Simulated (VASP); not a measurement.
# HC18F in VASP: notebook

Runs on HC18F. Level: PBE+D3(BJ). Tasks: single point.

Program: VASP 6.6.1. These are calculated values, not measurements. Logs are shortened: lines on timing, memory, paths and dates and some standing lists are left out, and cuts for length are marked.

### Step 1. The cell of the first run

The cell holds a slab with vacuum, 20 atoms: a = 7.398 Å, b = 7.398 Å, c = 11.000 Å, α = 90.00°, β = 90.00°, γ = 120.00°.

### Step 2. Single point, PBE+D3(BJ)

Input file INCAR:

```
PREC = Accurate ; ENCUT = 1010
EDIFF = 1E-6 ; ISMEAR = 0
SIGMA = 0.02 ; LREAL = Auto
LASPH = True ; NELM = 120
ALGO = Normal ; ISIF = 2
LWAVE = False ; LCHARG = False
GGA = PE ; IVDW = 12
NBANDS = 56 ; GGA_COMPAT = False
NELMDL = -8
```

Input file KPOINTS:

```
regular mesh
0
Gamma
  2 2 1
```

Input file POSCAR:

```
HC18F
1.0
    7.3980000000      0.0000000000      0.0000000000
   -3.6990000000      6.4068560000      0.0000000000
    0.0000000000      0.0000000000     11.0000000000
C F H
18 1 1
Direct
    0.0148266142     -0.0008771853      0.0856936364
    0.2361351604      0.1098345273      0.0856845455
    0.0152530166      0.3305822700      0.0856876364
    0.2356399765      0.4406716805      0.0857455455
    0.0127099004      0.6633351834      0.0857957273
    0.2378492706      0.7759486088      0.0861250000
    0.3487744143     -0.0022900468      0.0856634545
    0.5692264708      0.1077319359      0.0854665455
    0.3464973708      0.3302175045      0.0856917273
    0.5713237566      0.4426494056      0.0856629091
    0.3483237800      0.6655204987      0.0858084545
    0.5697228314      0.7763937569      0.0855340909
    0.6798688926     -0.0030670269      0.0854511818
    0.9046449743      0.1093383401      0.0856451818
    0.6815111346      0.3324721205      0.0855805455
    0.9027543159      0.4429617272      0.0856696364
    0.6819460337      0.6638939598      0.0856182727
    0.9022867343      0.7741957990      0.0856833636
    0.3089196887      0.8087025836      0.3694896364
    0.2925123325      0.7977816264      0.2846668182
```

Potentials or basis: VASP PAW PBE potentials, release 64 (C_h, F_h, H_h).

The run is started by

```
cat potpaw_PBE.64/C_h/POTCAR potpaw_PBE.64/F_h/POTCAR potpaw_PBE.64/H_h/POTCAR > POTCAR
mpirun -np 1 vasp_std > vasp.out
```

OUTCAR:

```text
PREC = Accurate
   ENCUT = 1010
   EDIFF = 1E-6
   ISMEAR = 0
   LREAL = Auto
   LASPH = True
   NELM = 120
   ISIF = 2
   GGA = PE
   IVDW = 12
   NELMDL = -8
 IVDW          = 12

 ion  position               nearest neighbor table
   1  0.015  0.999  0.086-  14 1.41   2 1.42  18 1.44
   2  0.236  0.110  0.086-   9 1.41   1 1.42   7 1.44
   3  0.015  0.331  0.086-   4 1.41  14 1.42  16 1.44
   4  0.236  0.441  0.086-   3 1.41   9 1.42  11 1.44
   5  0.013  0.663  0.086-  16 1.41  18 1.42   6 1.44
   6  0.238  0.776  0.086-  11 1.42   7 1.42   5 1.44
[... 10 lines left out ...]
  17  0.682  0.664  0.086-  18 1.41  10 1.42  12 1.44
  18  0.902  0.774  0.086-  17 1.41   5 1.42   1 1.44
  19  0.309  0.809  0.369-  20 0.94
  20  0.293  0.798  0.285-  19 0.94

  LATTYP: Found a hexagonal cell.
 ALAT       =     7.3980000000
 C/A-ratio  =     1.4868883482

  Lattice vectors:

 A1 = (   7.3980000000,   0.0000000000,   0.0000000000)
 A2 = (  -3.6990000000,   6.4068560000,   0.0000000000)
 A3 = (   0.0000000000,   0.0000000000,  11.0000000000)

Analysis of symmetry for initial positions (statically):
=====================================================================
 Subroutine PRICEL returns:
 Original cell was already a primitive cell.

 Routine SETGRP: Setting up the symmetry group for a
 hexagonal supercell.

 Subroutine GETGRP returns: Found  1 space group operations
 (whereof  1 operations were pure point group operations)
 out of a pool of 24 trial point group operations.

The static configuration has the point symmetry C_1 .

Analysis of symmetry for dynamics (positions and initial velocities):
=====================================================================
 Subroutine PRICEL returns:
 Original cell was already a primitive cell.

 Routine SETGRP: Setting up the symmetry group for a
 hexagonal supercell.

 Subroutine GETGRP returns: Found  1 space group operations
 (whereof  1 operations were pure point group operations)
 out of a pool of 24 trial point group operations.

The dynamic configuration has the point symmetry C_1 .

 Subroutine INISYM returns: Found  1 space group operations
 (whereof  1 operations are pure point group operations),
 and found     1 'primitive' translations

----------------------------------------------------------------------------------------

                                     Primitive cell

  volume of cell :     521.3771

  direct lattice vectors                    reciprocal lattice vectors
     7.398000000  0.000000000  0.000000000     0.135171668  0.078041398  0.000000000
    -3.699000000  6.406856000  0.000000000     0.000000000  0.156082796  0.000000000
     0.000000000  0.000000000 11.000000000     0.000000000  0.000000000  0.090909091

  length of vectors
     7.398000000  7.398000054 11.000000000     0.156082797  0.156082796  0.090909091

  position of ions in fractional coordinates (direct lattice)
     0.014826614  0.999122815  0.085693636
     0.236135160  0.109834527  0.085684546
     0.015253017  0.330582270  0.085687636
     0.235639977  0.440671681  0.085745545
     0.012709900  0.663335183  0.085795727
     0.237849271  0.775948609  0.086125000
[... 12 lines left out ...]
     0.308919689  0.808702584  0.369489636
     0.292512333  0.797781626  0.284666818

  ion indices of the primitive-cell ions
   primitive index   ion index
                 1           1
                 2           2
                 3           3
                 4           4
                 5           5
                 6           6
[... 12 lines left out ...]
                19          19
                20          20

----------------------------------------------------------------------------------------

 KPOINTS: regular mesh

Automatic generation of k-mesh.
 Grid dimensions read from file:
 generate k-points for:    2    2    1

 Generating k-lattice:

  Cartesian coordinates                     Fractional coordinates (reciprocal lattice)
     0.067585834  0.039020699  0.000000000     0.500000000 -0.000000000  0.000000000
     0.000000000  0.078041398  0.000000000     0.000000000  0.500000000  0.000000000
     0.000000000  0.000000000  0.090909091     0.000000000  0.000000000  1.000000000

  Length of vectors
     0.078041399  0.078041398  0.090909091

  Shift w.r.t. Gamma in fractional coordinates (k-lattice)
     0.000000000  0.000000000  0.000000000

 Subroutine IBZKPT returns following result:
 ===========================================

 Found      4 irreducible k-points:

 Following reciprocal coordinates:
            Coordinates               Weight
  0.000000  0.000000  0.000000      1.000000
  0.500000 -0.000000  0.000000      1.000000
  0.000000  0.500000  0.000000      1.000000
  0.500000  0.500000  0.000000      1.000000
   k-points           NKPTS =      4   k-points in BZ     NKDIM =      4   number of bands    NBANDS=     56
   number of dos      NEDOS =    301   number of ions     NIONS =     20
   total plane-waves  NPLWV = 768000
   dimension x,y,z NGX =    80 NGY =   80 NGZ =  120
   dimension x,y,z NGXF=   160 NGYF=  160 NGZF=  240
   ions per type =              18   1   1
   NGX,Y,Z   is equivalent  to a cutoff of  17.98, 17.98, 18.14 a.u.
   NGXF,Y,Z  is equivalent  to a cutoff of  35.95, 35.95, 36.27 a.u.
 SYSTEM =  unknown system
   PREC   = accura    normal or accurate (medium, high low for compatibility)
   ISTART =      0    job   : 0-new  1-cont  2-samecut
   ICHARG =      2    charge: 1-file 2-atom 10-const
   ISPIN  =      1    spin polarized calculation?
   LNONCOLLINEAR =      F non collinear calculations
   LSORBIT =      F    spin-orbit coupling
   LASPH  =      T    aspherical Exc in radial PAW
   ENCUT  = 1010.0 eV  74.23 Ry    8.62 a.u.  19.17 19.17 28.50*2*pi/ulx,y,z
   NELM   =    120;   NELMIN=  2; NELMDL= -8     # of ELM steps
   EDIFF  = 0.1E-05   stopping-criterion for ELM
   LREAL  =      T    real-space projection
   EDIFFG = 0.1E-04   stopping-criterion for IOM
   NSW    =      0    number of steps for IOM
   IBRION =     -1    ionic relax: 0-MD 1-quasi-New 2-CG
   NFREE  =      0    steps in history (QN), initial steepest desc. (CG)
   ISIF   =      2    stress and relaxation
   ISYM   =      2    0-nonsym 1-usesym 2-fastsym
   POTIM  = 0.5000    time-step for ionic-motion
   TEBEG  =    0.0;   TEEND  =   0.0 temperature during run
   PSTRESS=    0.0 pullay stress
   NELECT =      80.0000    total number of electrons
   NUPDOWN=      -1.0000    fix difference up-down
   EMIN   =  10.00;   EMAX   =-10.00  energy-range for DOS
   EFERMI =   0.00;   METHOD = LEGACY
   ISMEAR =     0;   SIGMA  =   0.02  broadening in eV -4-tet -1-fermi 0-gaus
   EFERMI_NEDOS =   21; number of points for ismear=-14 and -15
   IALGO  =     38    algorithm
   IMIX   =      4    mixing-type and parameters
     AMIX     =   0.40;   BMIX     =  1.00
     AMIX_MAG =   1.60;   BMIX_MAG =  1.00
  volume/ion in A,a.u.               =      26.07       175.92
  Fermi-wavevector in a.u.,A,eV,Ry     =   0.876437  1.656226 10.451210  0.768142
  Thomas-Fermi vector in A             =   1.996247
   LORBIT       =      0    0 simple, 1 ext, 2 COOP (PROOUT), +10 PAW based schemes
   GGA     = PE    functional components
   LHFCALC =     F    Hartree Fock is set to
   AEXX    =    0.0000 exact exchange contribution
   IVDW    =    12    specifies the selected vdW correction
   LEPSILON=     F    determine dielectric tensor
   LRPA    =     F    only Hartree local field effects (RPA)
 non-spin polarized calculation
 Gauss-broadening in eV      SIGMA  =   0.02
  energy-cutoff  :     1010.00
  volume of cell :      521.38
 maximum number of plane-waves:     38046
 NGX is ok and might be reduce to    80

 number of electron      80.0000001 magnetization

 Free energy of the ion-electron system (eV)
  ---------------------------------------------------
  ext. energy  EPLUGINS =         0.00000000
  ---------------------------------------------------
  free energy    TOTEN  =      -173.95305205 eV

  energy without entropy =     -173.95305205  energy(sigma->0) =     -173.95305205

 E-fermi :  -1.5273     XC(G=0):  -4.3232

 val. band max:       -1.6188108213   @ k =   0.0000   0.0000   0.0000
 cond. band min:      -1.4247020242   @ k =   0.0000   0.0000   0.0000
 fundamental gap:      0.1941087971
 Fermi energy:        -1.5272666660

 k-point     1 :       0.0000    0.0000    0.0000
  band No.  band energies     occupation
      1     -26.4305      2.00000
      2     -21.0505      2.00000
      3     -18.5751      2.00000
      4     -18.5328      2.00000
      5     -18.4541      2.00000
      6     -18.4346      2.00000
[... 44 lines left out ...]
     51       4.2444      0.00000
     52       4.8215      0.00000

 k-point     2 :       0.5000   -0.0000    0.0000
  band No.  band energies     occupation
      1     -26.4305      2.00000
      2     -20.4145      2.00000
      3     -20.3793      2.00000
      4     -19.1523      2.00000
      5     -19.0558      2.00000
      6     -16.6734      2.00000
[... 44 lines left out ...]
     51       4.6049      0.00000
     52       4.8059      0.00000

 k-point     3 :       0.0000    0.5000    0.0000
  band No.  band energies     occupation
      1     -26.4305      2.00000
      2     -20.4137      2.00000
      3     -20.3802      2.00000
      4     -19.1485      2.00000
      5     -19.0600      2.00000
      6     -16.6660      2.00000
[... 44 lines left out ...]
     51       4.6031      0.00000
     52       4.7934      0.00000

 k-point     4 :       0.5000    0.5000    0.0000
  band No.  band energies     occupation
      1     -26.4305      2.00000
      2     -20.4145      2.00000
      3     -20.3794      2.00000
      4     -19.1464      2.00000
      5     -19.0623      2.00000
      6     -16.6627      2.00000
[... 44 lines left out ...]
     51       4.6032      0.00000
     52       4.7870      0.00000
 [bands above 52 left out]

------------------------ aborting loop because EDIFF is reached ----------------------------------------

 Edisp (eV)   -1.70103

 E8    (eV) :    -0.5217

  FORCE on cell =-STRESS in cart. coord.  units (eV):
  Direction    XX          YY          ZZ          XY          YZ          ZX
  --------------------------------------------------------------------------------------
  -------------------------------------------------------------------------------------
  Total       0.38845     0.40683    -0.19564    -0.02732    -0.00962    -0.00417
  in kB       1.19369     1.25017    -0.60120    -0.08395    -0.02955    -0.01282
  external pressure =        0.61 kB  Pullay stress =        0.00 kB

 VOLUME and BASIS-vectors are now :
 -----------------------------------------------------------------------------
  energy-cutoff  :     1010.00
  volume of cell :      521.38
      direct lattice vectors                 reciprocal lattice vectors
     7.398000000  0.000000000  0.000000000     0.135171668  0.078041398  0.000000000
    -3.699000000  6.406856000  0.000000000     0.000000000  0.156082796  0.000000000
     0.000000000  0.000000000 11.000000000     0.000000000  0.000000000  0.090909091

 POSITION                                       TOTAL-FORCE (eV/Angst)
 -----------------------------------------------------------------------------------
     -3.58607      6.40124      0.94263         0.001360     -0.004959      0.000622
      1.34065      0.70369      0.94253        -0.007101     -0.005485      0.000450
     -1.10998      2.11799      0.94256         0.000043     -0.001184      0.000407
      0.11322      2.82332      0.94320         0.005223     -0.001191      0.000443
     -2.35965      4.24989      0.94375        -0.005233      0.004026     -0.001725
     -1.11063      4.97139      0.94738         0.010572      0.011496      0.000238
[... 12 lines left out ...]
     -0.70600      5.18124      4.06439        -0.000116      0.000096     -0.003876
     -0.78699      5.11127      3.13134        -0.000492     -0.000217      0.004901
 -----------------------------------------------------------------------------------
    total drift:                                0.001537      0.002115     -0.003295

  FREE ENERGIE OF THE ION-ELECTRON SYSTEM (eV)
  ---------------------------------------------------
  free  energy   TOTEN  =      -175.6540793022 eV

  energy  without entropy=     -175.6540793022  energy(sigma->0) =     -175.65407930
```

Run time: 13 min. Hardware: 1 thread of Intel Xeon Platinum 8559C (Emerald Rapids), shared host; peak memory 1.4 GiB.

What came out:

```yaml
Free_energy: -175.6541 eV
Largest_force: 0.016 eV/Å
Band_gap_on_the_k_mesh: 0.19 eV
Dispersion_energy_per_atom: -0.085 eV
```

Forces on the atoms (eV/Å):
```
C    0.001 -0.005  0.001
C   -0.007 -0.005  0.000
C    0.000 -0.001  0.000
C    0.005 -0.001  0.000
C   -0.005  0.004 -0.002
C    0.011  0.011  0.000
C    0.011 -0.011  0.001
C    0.000 -0.015  0.000
C    0.000  0.010 -0.001
C   -0.005  0.004 -0.001
C    0.007  0.011 -0.003
C   -0.014  0.003  0.001
C   -0.011 -0.008 -0.001
C    0.007  0.001 -0.001
C   -0.002  0.003  0.001
C    0.002 -0.003  0.000
C   -0.001 -0.005  0.001
C    0.003  0.009  0.001
F    0.000  0.000 -0.004
H    0.000  0.000  0.005
```

Caveat: the k points lie up to 0.49 Å⁻¹ apart; there is no dipole correction, which matters where the two faces differ.

### Step 3. Single point, PBE+D3(BJ)

Input file INCAR:

```
SYSTEM = HC18F
PREC = Accurate ; ENCUT = 1010
EDIFF = 1E-6 ; ISMEAR = 0
SIGMA = 0.02 ; LREAL = Auto
LASPH = .True. ; NELM = 120
ALGO = Normal ; ISIF = 2
LWAVE = .False. ; LCHARG = .False.
GGA = PE ; IVDW = 12
NBANDS = 56 ; GGA_COMPAT = .False.
NELMDL = -8
```

Input file KPOINTS:

```
Automatic mesh
0
Gamma
  2 2 1
  0 0 0
```

Input file POSCAR:

```
HC18F
1.0
    7.3980000000      0.0000000000      0.0000000000
   -3.6990000000      6.4068560000      0.0000000000
    0.0000000000      0.0000000000     11.0000000000
C F H
18 1 1
Direct
    0.0151052418     -0.0000977078      0.0857124545
    0.2357357482      0.1102262951      0.0856435455
    0.0148655614      0.3310990601      0.0856927273
    0.2358026341      0.4413584448      0.0857089091
    0.0128463434      0.6644528923      0.0855756364
    0.2376992750      0.7770116887      0.0854611818
    0.3482039220     -0.0022204339      0.0854176364
    0.5692830892      0.1083985655      0.0854809091
    0.3462157360      0.3311184144      0.0856887273
    0.5712321052      0.4435634264      0.0856876364
    0.3480159236      0.6663276028      0.0857361818
    0.5691734917      0.7768941584      0.0862384545
    0.6798164922     -0.0017476591      0.0857268182
    0.9047053174      0.1104187452      0.0857331818
    0.6818149994      0.3332701718      0.0855994545
    0.9024157871      0.4435752887      0.0856564545
    0.6817774402      0.6642223580      0.0858277273
    0.9026832326      0.7749076926      0.0856914545
    0.5195388599      0.8011469276      0.3694364545
    0.5282396427      0.7920713373      0.2846482727
```

Potentials or basis: VASP PAW PBE potentials, release 64 (C_h, F_h, H_h).

The run is started by

```
cat potpaw_PBE.64/C_h/POTCAR potpaw_PBE.64/F_h/POTCAR potpaw_PBE.64/H_h/POTCAR > POTCAR
mpirun -np 1 vasp_std > vasp.out
```

It took 11 min on 1 thread of Intel Xeon 6975P-C (Granite Rapids), shared host; peak memory 1.4 GiB.

It converged, with:

| Item | Value |
| --- | --- |
| Free energy | -175.6540 eV |
| Largest force | 0.027 eV/Å |
| Band gap on the k mesh | 0.20 eV |
| Dispersion energy per atom | -0.085 eV |

Forces in eV/Å, atoms in the order of the input:
```
C    0.005 -0.019  0.000
C    0.014 -0.010  0.000
C   -0.015  0.004 -0.001
C    0.001  0.018  0.000
C    0.014  0.014  0.001
C   -0.014 -0.004  0.002
C   -0.013  0.003  0.002
C    0.001  0.012 -0.001
C    0.015  0.014  0.000
C   -0.021 -0.004 -0.001
C    0.008 -0.011  0.005
C    0.008 -0.015 -0.015
C    0.008  0.008  0.006
C   -0.017  0.001 -0.001
C    0.001 -0.020 -0.001
C    0.016 -0.010  0.000
C   -0.019  0.003  0.003
C    0.005  0.017  0.000
F    0.006 -0.003 -0.025
H   -0.002  0.002  0.026
```

Levels at points of the mesh, in eV from the valence-band top:
```tsv
k point	band 38	band 39	band 40	band 41	band 42	band 43
(0.00, 0.00, 0.00)	-2.95	-0.04	0.00	0.20	0.23	3.45
(0.50, 0.00, 0.00)	-2.53	-2.51	-2.25	1.77	2.54	2.59
(0.00, 0.50, 0.00)	-2.53	-2.51	-2.25	1.77	2.54	2.60
(0.50, 0.50, 0.00)	-2.53	-2.50	-2.25	1.78	2.57	2.59
```

Caveat: the k points lie up to 0.49 Å⁻¹ apart; there is no dipole correction, which matters where the two faces differ.
